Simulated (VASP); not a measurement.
## Nb: single point with LDA

Nb:

```
Nb
1.0
    -1.62489    1.62489    1.62489
     1.62489   -1.62489    1.62489
     1.62489    1.62489   -1.62489
Nb
1
Direct
  0.00000 0.00000 0.00000
```

| Item | Value |
| --- | --- |
| Program | VASP 6.6.1 |
| Task | single point |
| Functional | LDA |
| Potentials or basis | VASP PAW LDA potentials, release 64 (Nb_sv) |
| Cutoff | 500 eV |
| k mesh | 16 × 16 × 16 |
| Occupations | fermi-dirac, width 0.15 eV |
| Spin | no spin polarisation |
| Dipole correction | no |
| Further INCAR settings | ALGO = Normal; EDIFF = 1e-06; NBANDS = 12 |

```
Pressure               : -0.2 GPa
Band gap on the k mesh : zero (an odd number of electrons rules out a gap without spin polarisation)
```

Levels at points of the mesh, in eV from the Fermi level:
| k point | band 4 | band 5 | band 6 | band 7 | band 8 | band 9 |
| --- | --- | --- | --- | --- | --- | --- |
| (0.00, 0.00, 0.00) | -29.38 | -6.04 | 0.29 | 0.29 | 0.29 | 3.36 |
| (0.50, 0.00, 0.00) | -29.40 | -3.97 | -1.86 | 2.56 | 3.42 | 4.14 |
| (0.50, 0.50, 0.50) | -30.47 | -4.06 | -4.06 | 5.92 | 5.92 | 5.92 |

Wall time 18 s on 1 thread of Intel Xeon 8481C, with other jobs on the host, peak memory 0.15 GiB.
